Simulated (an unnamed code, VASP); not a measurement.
## GaSb3I in VASP and in the unnamed code

File POSCAR:

```
GaSb3I
1.0
    3.6270840000      6.2822920000      0.0000000000
   -3.6270840000      6.2822920000      0.0000000000
    0.0000000000      0.0000000000      6.4555310000
Sb I Ga
6 2 2
Direct
    0.1607800000      0.1607800000      0.2500000000
    0.8392200000      0.3215600000      0.7500000000
    0.6784400000      0.1607800000      0.2500000000
    0.8392200000      0.8392200000      0.7500000000
    0.1607800000      0.6784400000      0.2500000000
    0.3215600000      0.8392200000      0.7500000000
    0.6666700000      0.6666600000      0.2500000000
    0.3333300000      0.3333400000      0.7500000000
    0.0000000000      0.0000000000      0.0000000000
    0.0000000000      0.0000000000      0.5000000000
```

File INCAR.step1:

```
PREC = Accurate ; ENCUT = 520
ISMEAR = -1 ; SIGMA = 0.1381
LREAL = F ; LASPH = T
NELM = 80 ; NBANDS = 46
GGA = PE ; ALGO = Normal
EDIFF = 1E-4 ; LWAVE = T
LCHARG = F
```

The input INCAR.step2:

```
PREC = Accurate ; ENCUT = 520
EDIFF = 1E-6 ; ISMEAR = -1
SIGMA = 0.1381 ; LREAL = F
LASPH = T ; NELM = 80
ALGO = Normal ; ISIF = 2
LWAVE = F ; LCHARG = T
METAGGA = R2SCAN ; LMIXTAU = T
LELF = T ; LVHAR = T
NBANDS = 46 ; ISTART = 1
```

File KPOINTS:

```
regular mesh
0
Gamma
  6 6 5
```

Input for the unnamed code:

```yaml
crystal:
  lattice:
    - [3.627084, 6.282292, 0.0]
    - [-3.627084, 6.282292, 0.0]
    - [0.0, 0.0, 6.455531]
  atoms:
    - { symbol: Sb, position: [0.16078, 0.16078, 0.25] }
    - { symbol: Sb, position: [0.83922, 0.32156, 0.75] }
    - { symbol: Sb, position: [0.67844, 0.16078, 0.25] }
    - { symbol: Sb, position: [0.83922, 0.83922, 0.75] }
    - { symbol: Sb, position: [0.16078, 0.67844, 0.25] }
    - { symbol: Sb, position: [0.32156, 0.83922, 0.75] }
    - { symbol: I, position: [0.66667, 0.66666, 0.25] }
    - { symbol: I, position: [0.33333, 0.33334, 0.75] }
    - { symbol: Ga, position: [0.0, 0.0, 0.0] }
    - { symbol: Ga, position: [0.0, 0.0, 0.5] }
  symmetry: { tolerance: 0.0003 }
kpoints:
  mp_grid: { grid: [6, 6, 5], shift: [0, 0, 0] }
  band_path:
    path:
      - [0.0, 0.0, 0.0]
      - [0.5, 0.0, 0.0]
      - [0.66666667, 0.33333333, 0.0]
      - [0.0, 0.0, 0.0]
      - [0.0, 0.0, 0.5]
      - [0.5, 0.0, 0.5]
      - [0.66666667, 0.33333333, 0.5]
      - [0.0, 0.0, 0.5]
      - [0.5, 0.0, 0.5]
      - [0.5, 0.0, 0.0]
      - [0.66666667, 0.33333333, 0.5]
    npoints: 6
magnetization:
  spin_polarized: false
scf:
  occupations: { method: fermi_dirac, width: 0.1381 }
  lower_state_search: "off"
  max_iter: 200
hamiltonian:
  pseudopotentials: { kind: paw }
  xc: r2scan
basis:
  ecutwfc: 500
  fft_grid_basis: typed
output:
  forces: true
  stress: true
  eigenvalues: true
  bader: true
  populations: true
  elf: true
  write_potential: true
  volumetric_format: npy
  dos:
    e_range: [-12, 8]
    de: 0.05
    projected: { site_lists: { Ga: [Ga], I: [I], Sb: [Sb] } }
checkpoint:
  read: saved_state
```

Alike in both runs: task single point; functional r2SCAN; k mesh 6 × 6 × 5; occupations fermi-dirac, width 0.1381 eV; no spin polarisation.

```csv
,VASP,unnamed code
version,VASP 6.6.1,unnamed code
potentials or method,"VASP PAW PBE potentials, release 64 (Sb, I, Ga_d)",PAW plane waves
plane-wave cutoff (eV),520,500
valence electrons in the cell,70,150
```

The unnamed code gave:

| Quantity | Value |
| --- | --- |
| pressure (GPa) | 5.9 |
| traceless stress, the component that is largest in VASP (GPa) | 5.01 |
| rms of the force components (eV/Å) | 0.666 |

Problem. Which values does VASP return?

Solution. Pressure (GPa): 5.9; traceless stress, the component that is largest in VASP (GPa): 5.05; rms of the force components (eV/Å): 0.674.

VASP's potentials were made for PBE, not for r2SCAN. Atom by atom the forces differ by 0.009 eV/Å (rms over components). The functional is the same, so the differences come from potentials, cutoffs and numerics. VASP's potentials hold 70 valence electrons a cell and the unnamed code's 150, so a difference there can come from the potentials and not from the codes. The unnamed code's warnings: structure snapped to symmetry.

Neither program's run includes spin-orbit coupling.
